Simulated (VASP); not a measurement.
Here is a VASP 6.6.1 calculation.

The input POSCAR:

```
ZrC
1.0
    0.0000000000      2.3345629349      2.3345629349
    2.3345629349      0.0000000000      2.3345629349
    2.3345629349      2.3345629349      0.0000000000
Zr C
1 1
Direct
    0.0000000000      0.0000000000      0.0000000000
    0.5000000000      0.5000000000      0.5000000000
```

Contents of INCAR.step1:

```
  ALGO = Normal
  EDIFF = 1E-5
  ENCUT = 660
  GGA = PE
  GGA_COMPAT = False
  ISMEAR = 0
  LASPH = True
  LCHARG = False
  LREAL = False
  LWAVE = True
  NBANDS = 15
  NELM = 120
  PREC = Accurate
  SIGMA = 0.1
```

Contents of INCAR.step2:

```
  ALGO = Normal
  EDIFF = 1E-6
  ENCUT = 660
  GGA_COMPAT = False
  ISIF = 2
  ISMEAR = 0
  ISTART = 1
  LASPH = True
  LCHARG = False
  LMIXTAU = True
  LREAL = False
  LWAVE = False
  METAGGA = R2SCAN
  NBANDS = 15
  NELM = 120
  PREC = Accurate
  SIGMA = 0.1
```

KPOINTS

```
k-points
0
Gamma
  16 16 16
```

Potentials or basis: VASP PAW PBE potentials, release 64 (Zr_sv, C).

The run is started by

```bash
$ cat potpaw_PBE.64/Zr_sv/POTCAR potpaw_PBE.64/C/POTCAR > POTCAR
$ cp INCAR.step1 INCAR
$ mpirun -np 1 vasp_std > vasp.out
$ cp INCAR.step2 INCAR
$ mpirun -np 1 vasp_std > vasp.out
```

(1) Estimate the band gap on the k mesh.

(2) Predict the pressure.

Answers

(1) zero (bands 8 and 9 overlap by 1.33 eV).

(2) 6.7 GPa.

Caveat: the cell stands under pressure; the PAW data sets were made with another functional, which shifts forces and pressure a little.

Time and hardware: the r2SCAN single point behind this (2 atoms in its input) took 4.8 min of wall time on one MPI rank of Intel Xeon 8259CL. The host was shared with other jobs, which can slow a run.
